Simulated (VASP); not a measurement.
Input of a VASP 6.6.1 run:

POSCAR

```
TePtS
1.0
    3.7733890994      0.0000000000      0.0000000000
   -1.8866945497      3.2678508184      0.0000000000
    0.0000000000      0.0000000000     30.1057745008
Pt S Te
1 1 1
Direct
    0.0000000000      0.0000000000      0.3015163132
    0.3333333333      0.6666666667      0.3415035553
    0.6666666667      0.3333333333      0.2538180455
```

Contents of INCAR.step1:

```
  PREC = Accurate
  ENCUT = 520
  ISMEAR = 0
  SIGMA = 0.01
  LREAL = False
  LASPH = True
  NELM = 80
  LDIPOL = True
  IDIPOL = 3
  DIPOL = 0.5 0.5 0.299
  NBANDS = 18
  GGA = PE
  ALGO = Normal
  EDIFF = 1E-4
  LWAVE = True
  LCHARG = False
```

File INCAR.step2:

```
  PREC = Accurate
  ENCUT = 520
  EDIFF = 1E-7
  ISMEAR = 0
  SIGMA = 0.01
  LREAL = False
  LASPH = True
  NELM = 80
  ALGO = Normal
  ISIF = 2
  LWAVE = False
  LCHARG = False
  LDIPOL = True
  IDIPOL = 3
  DIPOL = 0.5 0.5 0.299
  METAGGA = R2SCAN
  LMIXTAU = True
  NBANDS = 18
  ISTART = 1
```

Contents of KPOINTS:

```
regular mesh
0
Gamma
  12 12 1
```

Potentials or basis: VASP PAW PBE potentials, release 64 (Pt, S, Te).

The run is started by

```sh
$ cat potpaw_PBE.64/Pt/POTCAR potpaw_PBE.64/S/POTCAR potpaw_PBE.64/Te/POTCAR > POTCAR
$ cp INCAR.step1 INCAR
$ mpirun -np 1 vasp_std > vasp.out
$ cp INCAR.step2 INCAR
$ mpirun -np 1 vasp_std > vasp.out
```

Question: What does it give for the band gap on the k mesh?

Answer: 1.10 eV (least direct gap 1.57 eV).

Question: What does it give for the largest force?

Answer: 0.022 eV/Å.

Forces on the atoms (eV/Å):
```
Pt   0.000  0.000  0.009
S    0.000  0.000 -0.022
Te   0.000  0.000  0.013
```

Caveat: the PAW data sets were made with another functional, which shifts forces and pressure a little; spin-orbit coupling is left out, which moves the levels of the heavy elements.

The r2SCAN single point behind this (3 atoms in its input) took 39 min of wall time on one MPI rank of Intel Xeon 8259CL. The host was shared with other jobs.
